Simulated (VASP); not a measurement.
# Ti8HO16 (a cell with a defect) in VASP: single point with PBE+U

Aim: the single point of Ti8HO16 (a cell with a defect) with PBE+U.

Program: VASP 6.6.1. These are calculated values, not measurements. Logs are shortened: lines on timing, memory, paths and dates and some standing lists are left out, and cuts for length are marked.

**1. The cell of the first run**

The cell holds a defect, 25 atoms: a = 6.562 Å, b = 6.562 Å, c = 7.595 Å, α = 115.60°, β = 115.60°, γ = 90.00°.

**2. Single point, PBE+U, collinear spin (with an interstitial atom, then relaxed in part)**

INCAR reads:

```
PREC = Accurate
ENCUT = 520
EDIFF = 1E-7
ISMEAR = 0
SIGMA = 0.01
LREAL = Auto
LASPH = True
NELM = 150
ALGO = Normal
ISIF = 2
LWAVE = False
LCHARG = True
ISPIN = 2
MAGMOM = 0 0 0 0 0 0 0.167 0 0 0 0.167 0 0 0 0 0 0.167 0.167 0 0 0.167 0 0 0 0.167
LORBIT = 11
LMAXMIX = 4
LDAU = True
LDAUTYPE = 2
LDAUL = 2 -1 -1
LDAUU = 4 0 0
LDAUJ = 0 0 0
LDAUPRINT = 1
GGA = PE
LVHAR = True
NBANDS = 118
KPAR = 2
```

KPOINTS reads:

```
regular mesh
0
Gamma
  2 2 2
```

POSCAR reads:

```
Ti8HO16
1.0
    4.6403500701     -4.6403500701      0.0000000000
    4.6403500701      4.6403500701      0.0000000000
   -4.6403500701      0.0000000000      6.0122252900
Ti O H
8 16 1
Direct
   -0.0045690388      0.5046560676      0.0012075427
    0.2431862597      0.7530419623      0.4977651222
    0.4958658146     -0.0150547383     -0.0148154318
    0.7605551591      0.2491071658      0.5137716389
    0.1378613887      0.1233485769      0.2494317437
    0.3739789238      0.3735932798      0.7555531892
    0.6167649465      0.6499586645      0.2493751398
    0.8671595485      0.8672964181      0.7432608008
    0.1319948153      0.8214353165      0.2494650572
    0.3817417071      0.0728937042      0.7508779454
    0.6641247347      0.3349288140      0.2494576572
    0.8802367598      0.5714157231      0.7480140385
    0.2894863748      0.4897431926     -0.0144641309
    0.5532455983      0.7535032227      0.5131809162
    0.8086096614      0.9987355496      0.0024605002
    0.0556018378      0.2457442309      0.4964451350
    0.6909928559      0.5055898477     -0.0154879839
    0.9558843790      0.7705178279      0.5144353979
    0.2033866518      1.0145817558      0.0049649968
    0.4478919536      0.2591089065      0.4939899034
    0.1054538436      0.4321708833      0.2494389856
    0.3695061895      0.6827094832      0.7495108608
    0.6201434631      0.9468700908      0.2494616170
    0.8694439821      0.1825909806      0.7494336244
    0.8141331627      0.3513014710      0.2494853615
```

Potentials or basis: VASP PAW PBE potentials, release 64 (Ti_sv, O, H).

Launch:

```sh
$ cat potpaw_PBE.64/Ti_sv/POTCAR potpaw_PBE.64/O/POTCAR potpaw_PBE.64/H/POTCAR > POTCAR
$ mpirun -np 4 vasp_std > vasp.out
```

OUTCAR:

```text
PREC = Accurate
   ENCUT = 520
   EDIFF = 1E-7
   ISMEAR = 0
   LREAL = Auto
   LASPH = True
   NELM = 150
   ISIF = 2
   ISPIN = 2
   LORBIT = 11
   GGA = PE

 ion  position               nearest neighbor table
   1  0.995  0.505  0.001-  17 1.95   9 1.96  21 1.97  12 1.98  13 1.98  24 1.99
   2  0.243  0.753  0.498-  18 1.94   9 1.96  21 1.98  10 1.98  14 1.99  22 1.99
   3  0.496  0.985  0.985-  22 1.86  23 1.94  10 1.95  19 1.99  15 2.00  11 2.15
   4  0.761  0.249  0.514-  24 1.86  23 1.94  12 1.95  20 1.99  16 2.00  11 2.15
   5  0.138  0.123  0.249-  19 1.92  20 1.92   9 1.98  15 2.01  16 2.01  21 2.04
   6  0.374  0.374  0.756-  13 1.90  17 1.92  10 1.96  16 1.99  22 2.05  20 2.07
   7  0.617  0.650  0.249-  23 1.95  13 2.05  14 2.05  11 2.09  17 2.09  18 2.09
   8  0.867  0.867  0.743-  14 1.90  18 1.92  12 1.96  15 1.99  24 2.05  19 2.07
   9  0.132  0.821  0.249-   2 1.96   1 1.96   5 1.98
  10  0.382  0.073  0.751-   3 1.95   6 1.96   2 1.98
  11  0.664  0.335  0.249-  25 0.99   7 2.09   3 2.15   4 2.15
  12  0.880  0.571  0.748-   4 1.95   8 1.96   1 1.98
  13  0.289  0.490  0.986-   6 1.90   1 1.98   7 2.05
  14  0.553  0.754  0.513-   8 1.90   2 1.99   7 2.05
  15  0.809  0.999  0.002-   8 1.99   3 2.00   5 2.01
  16  0.056  0.246  0.496-   6 1.99   4 2.00   5 2.01
  17  0.691  0.506  0.985-   6 1.92   1 1.95   7 2.09
  18  0.956  0.771  0.514-   8 1.92   2 1.94   7 2.09
  19  0.203  0.015  0.005-   5 1.92   3 1.99   8 2.07
  20  0.448  0.259  0.494-   5 1.92   4 1.99   6 2.07
  21  0.105  0.432  0.249-   1 1.97   2 1.98   5 2.04
  22  0.370  0.683  0.750-   3 1.86   2 1.99   6 2.05
  23  0.620  0.947  0.249-   4 1.94   3 1.94   7 1.95
  24  0.869  0.183  0.749-   4 1.86   1 1.99   8 2.05
  25  0.814  0.351  0.249-  11 0.99

  LATTYP: Found a body centered tetragonal cell.
 ALAT       =     6.5624460033
 C/A-ratio  =     1.8323123076

  Lattice vectors:

 A1 = (   0.0000000000,  -4.6403500701,  -6.0122252900)
 A2 = (   0.0000000000,   4.6403500701,  -6.0122252900)
 A3 = (   4.6403500701,   0.0000000000,   6.0122252900)

Analysis of symmetry for initial positions (statically):
=====================================================================
 Subroutine PRICEL returns:
 Original cell was already a primitive cell.

 Routine SETGRP: Setting up the symmetry group for a
 body centered tetragonal supercell.

 Subroutine GETGRP returns: Found  1 space group operations
 (whereof  1 operations were pure point group operations)
 out of a pool of 16 trial point group operations.

The static configuration has the point symmetry C_1 .

Analysis of symmetry for dynamics (positions and initial velocities):
=====================================================================
 Subroutine PRICEL returns:
 Original cell was already a primitive cell.

 Routine SETGRP: Setting up the symmetry group for a
 body centered tetragonal supercell.

 Subroutine GETGRP returns: Found  1 space group operations
 (whereof  1 operations were pure point group operations)
 out of a pool of 16 trial point group operations.

The dynamic configuration has the point symmetry C_1 .

Analysis of structural, dynamic, and magnetic symmetry:
=====================================================================
 Subroutine PRICEL returns:
 Original cell was already a primitive cell.

 Routine SETGRP: Setting up the symmetry group for a
 body centered tetragonal supercell.

 Subroutine GETGRP returns: Found  1 space group operations
 (whereof  1 operations were pure point group operations)
 out of a pool of 16 trial point group operations.

The overall configuration has the point symmetry C_1 .

 Subroutine INISYM returns: Found  1 space group operations
 (whereof  1 operations are pure point group operations),
 and found     1 'primitive' translations

----------------------------------------------------------------------------------------

                                     Primitive cell
[... 144 lines left out ...]
   LORBIT       =     11    0 simple, 1 ext, 2 COOP (PROOUT), +10 PAW based schemes
 LDA+U is selected, type is set to LDAUTYPE =  2
   angular momentum for each species LDAUL =     2   -1   -1
   U (eV)           for each species LDAUU =   4.0  0.0  0.0
   J (eV)           for each species LDAUJ =   0.0  0.0  0.0
   GGA     = PE    functional components
   LHFCALC =     F    Hartree Fock is set to
   AEXX    =    0.0000 exact exchange contribution
   IVDW    =     0    specifies the selected vdW correction
   LEPSILON=     F    determine dielectric tensor
   LRPA    =     F    only Hartree local field effects (RPA)
 spin polarized calculation
 Gauss-broadening in eV      SIGMA  =   0.01
  energy-cutoff  :      520.00
  volume of cell :      258.92
 maximum number of plane-waves:      6994
 NGX is ok and might be reduce to    50

atom =   1  type =  1  l = 2

 onsite density matrix

spin component  1
[... 248 lines left out ...]
  o =  0.0853  v =  0.0000  0.0000  0.0000  0.0000  0.0000 -0.5286  0.0707 -0.8419  0.0448 -0.0693      0.0000  0.0000  0.0000  0.0000  0.0000  0.0000  0.0000  0.0000  0.0000  0.0000
  o =  0.0952  v =  0.0000  0.0000  0.0000  0.0000  0.0000  0.0380  0.6376  0.0236  0.6100  0.4683      0.0000  0.0000  0.0000  0.0000  0.0000  0.0000  0.0000  0.0000  0.0000  0.0000
  o =  0.0956  v =  0.0705  0.6197  0.0765  0.5958  0.5002  0.0000  0.0000  0.0000  0.0000  0.0000      0.0000  0.0000  0.0000  0.0000  0.0000  0.0000  0.0000  0.0000  0.0000  0.0000
  o =  0.0967  v = -0.3646  0.3113 -0.6409  0.2565 -0.5418  0.0000  0.0000  0.0000  0.0000  0.0000      0.0000  0.0000  0.0000  0.0000  0.0000  0.0000  0.0000  0.0000  0.0000  0.0000
  o =  0.0996  v =  0.0000  0.0000  0.0000  0.0000  0.0000 -0.0241 -0.3442 -0.1027 -0.3102  0.8798      0.0000  0.0000  0.0000  0.0000  0.0000  0.0000  0.0000  0.0000  0.0000  0.0000
  o =  0.1034  v =  0.2755  0.2211  0.6096  0.2244 -0.6732  0.0000  0.0000  0.0000  0.0000  0.0000      0.0000  0.0000  0.0000  0.0000  0.0000  0.0000  0.0000  0.0000  0.0000  0.0000
  o =  0.2324  v =  0.0000  0.0000  0.0000  0.0000  0.0000 -0.8437 -0.0720  0.5248  0.0786  0.0377      0.0000  0.0000  0.0000  0.0000  0.0000  0.0000  0.0000  0.0000  0.0000  0.0000
  o =  0.2409  v = -0.8840 -0.0631  0.4551  0.0679  0.0523  0.0000  0.0000  0.0000  0.0000  0.0000      0.0000  0.0000  0.0000  0.0000  0.0000  0.0000  0.0000  0.0000  0.0000  0.0000
  o =  0.2688  v =  0.0687 -0.6828 -0.0674  0.7241 -0.0158  0.0000  0.0000  0.0000  0.0000  0.0000      0.0000  0.0000  0.0000  0.0000  0.0000  0.0000  0.0000  0.0000  0.0000  0.0000
  o =  0.2689  v =  0.0000  0.0000  0.0000  0.0000  0.0000  0.0819 -0.6817 -0.0688  0.7235 -0.0174      0.0000  0.0000  0.0000  0.0000  0.0000  0.0000  0.0000  0.0000  0.0000  0.0000

 number of electron     192.9999998 magnetization       0.9999996

 Free energy of the ion-electron system (eV)
  ---------------------------------------------------
  ext. energy  EPLUGINS =         0.00000000
  ---------------------------------------------------
  free energy    TOTEN  =      -196.49102232 eV

  energy without entropy =     -196.49102232  energy(sigma->0) =     -196.49102232

 E-fermi :   6.4995     XC(G=0): -11.2724

 val. band max:        6.3574362539   @ k =   0.5000   0.0000  -0.0000
 cond. band min:       7.2288905890   @ k =   0.0000   0.0000   0.5000
 fundamental gap:      0.8714543351
 Fermi energy:         6.4994625717

 spin component 1

 k-point     1 :       0.0000    0.0000    0.0000
  band No.  band energies     occupation
      1     -53.1882      1.00000
      2     -53.1789      1.00000
      3     -53.1549      1.00000
      4     -53.1386      1.00000
      5     -53.1065      1.00000
      6     -53.0203      1.00000
[... 877 lines left out ...]
    107       8.1413      0.00000
    108       8.1827      0.00000
 Fermi energy:         6.4994625717

 spin component 2

 k-point     1 :       0.0000    0.0000    0.0000
  band No.  band energies     occupation
      1     -53.1851      1.00000
      2     -53.1763      1.00000
      3     -53.1375      1.00000
      4     -53.1206      1.00000
      5     -53.1024      1.00000
      6     -52.9951      1.00000
[... 877 lines left out ...]
    107       8.2368      0.00000
    108       8.3009      0.00000
 [bands above 108 left out]

------------------------ aborting loop because EDIFF is reached ----------------------------------------

  FORCE on cell =-STRESS in cart. coord.  units (eV):
  Direction    XX          YY          ZZ          XY          YZ          ZX
  --------------------------------------------------------------------------------------
  -------------------------------------------------------------------------------------
  Total       10.4217188     14.4286948     15.8990022      4.6670340     -0.0044307     -0.0082185
  in kB       64.4886375     89.2834366     98.3815632     28.8791769     -0.0274168     -0.0508551
  external PRESSURE =      84.0512124 kB  Pullay stress =       0.0000000 kB

 VOLUME and BASIS-vectors are now :
 -----------------------------------------------------------------------------
  energy-cutoff  :      520.00
  volume of cell :      258.92
      direct lattice vectors                 reciprocal lattice vectors
     4.640350070 -4.640350070  0.000000000     0.107750491 -0.107750491  0.083163883
     4.640350070  4.640350070  0.000000000     0.107750491  0.107750491  0.083163883
    -4.640350070  0.000000000  6.012225290     0.000000000  0.000000000  0.166327766

 POSITION                                       TOTAL-FORCE (eV/Angst)
 -----------------------------------------------------------------------------------
      6.95533     -2.27737      0.00726         0.041291     -0.059183     -0.017085
      2.31304      2.36591      2.99268         0.048654     -0.067908      0.008086
      2.29988      2.26950      5.92315         0.187057      0.177878      0.255191
      2.30111     -2.37330      3.08891         0.184328      0.188551     -0.253185
      0.05466     -0.06734      1.49964        -0.097347      0.171908      0.005615
     -0.03703     -0.00179      4.54256         0.151638      0.033239     -0.229623
[... 17 lines left out ...]
      1.40418     -3.18724      4.50576        -0.263199     -0.231326      0.195484
      4.25033     -2.14770      1.49996         0.099985     -0.082002     -0.001755
 -----------------------------------------------------------------------------------
    total drift:                               -0.007169     -0.013036      0.004006

  FREE ENERGIE OF THE ION-ELECTRON SYSTEM (eV)
  ---------------------------------------------------
  free  energy   TOTEN  =      -196.4910223224 eV

  energy  without entropy=     -196.4910223224  energy(sigma->0) =     -196.49102232

 total charge

# of ion       s       p       d       tot
------------------------------------------
    1        2.228   6.307   1.553  10.087
    2        2.228   6.307   1.553  10.088
    3        2.230   6.302   1.575  10.107
    4        2.230   6.302   1.575  10.108
    5        2.228   6.302   1.553  10.083
    6        2.228   6.298   1.560  10.086
[... 17 lines left out ...]
   24        1.572   3.526   0.000   5.097
   25        0.589   0.124   0.000   0.712
--------------------------------------------------
tot         43.457 106.904  12.660 163.021

 magnetization (x)

# of ion       s       p       d       tot
------------------------------------------
    1        0.001   0.001   0.017   0.020
    2        0.001   0.001   0.017   0.020
    3       -0.000  -0.000   0.002   0.001
    4       -0.000  -0.000   0.002   0.001
    5        0.000   0.000   0.004   0.004
    6        0.001  -0.000   0.024   0.025
[... 17 lines left out ...]
   24       -0.000  -0.001   0.000  -0.001
   25       -0.000   0.000   0.000  -0.000
--------------------------------------------------
tot          0.010  -0.023   0.920   0.906
```

It took 5.4 min on 4 MPI ranks of Intel Xeon Platinum 8488C (Sapphire Rapids), shared host; peak memory 0.41 GiB.

What came out:

- Free energy: -196.4910 eV
- Pressure: 8.4 GPa
- Largest force: 0.403 eV/Å
- Band gap on the k mesh: 0.87 eV
- Net moment: 1.00 μB per cell
- Site moments: Ti +0.02, +0.00, +0.03, +0.84 (each value once); O +0.00, -0.00, -0.01 (each value once); H -0.00 μB
- Valence electrons inside the program's atomic spheres: Ti 10.09, 10.11, 10.08, 10.12 (each value once); O 5.10, 5.18, 5.09, 5.08, 5.12 (each value once); H 0.71

Forces in eV/Å, atoms in the order of the input:
```
Ti   0.041 -0.059 -0.017
Ti   0.049 -0.068  0.008
Ti   0.187  0.178  0.255
Ti   0.184  0.189 -0.253
Ti  -0.097  0.172  0.006
Ti   0.152  0.033 -0.230
Ti  -0.078 -0.104  0.004
Ti   0.171  0.022  0.231
O    0.089  0.071 -0.001
O    0.068  0.047 -0.029
O   -0.099  0.062  0.001
O    0.069  0.044  0.031
O   -0.144  0.107  0.169
O   -0.144  0.116 -0.170
O   -0.073  0.065  0.044
O   -0.067  0.059 -0.040
O    0.046 -0.034  0.153
O    0.039 -0.022 -0.153
O    0.115 -0.080 -0.139
O    0.122 -0.085  0.134
O   -0.123 -0.103  0.002
O   -0.264 -0.231 -0.199
O   -0.080 -0.066 -0.003
O   -0.263 -0.231  0.195
H    0.100 -0.082 -0.002
```

Stress tensor (GPa, compression positive):
```
 6.45  2.89 -0.01
 2.89  8.93  0.00
-0.01  0.00  9.84
```

Eigenvalues of the final occupation matrices:
```csv
site,spin,trace,eigenvalues
site 1 d,1,0.80,0.07 0.10 0.10 0.26 0.27
site 1 d,2,0.78,0.07 0.10 0.10 0.25 0.26
site 2 d,1,0.80,0.07 0.10 0.10 0.26 0.27
site 2 d,2,0.78,0.07 0.10 0.10 0.25 0.26
site 3 d,1,0.80,0.09 0.10 0.10 0.24 0.27
site 3 d,2,0.80,0.09 0.10 0.10 0.24 0.27
site 4 d,1,0.80,0.09 0.10 0.10 0.24 0.27
site 4 d,2,0.80,0.09 0.10 0.10 0.24 0.27
site 5 d,1,0.79,0.09 0.10 0.10 0.24 0.27
site 5 d,2,0.79,0.08 0.10 0.10 0.23 0.27
site 6 d,1,0.81,0.10 0.10 0.10 0.24 0.27
site 6 d,2,0.78,0.09 0.09 0.10 0.23 0.27
```

Caveat: the k points lie up to 0.55 Å⁻¹ apart; the cell differs from its parent crystal (with an interstitial atom, then relaxed in part).
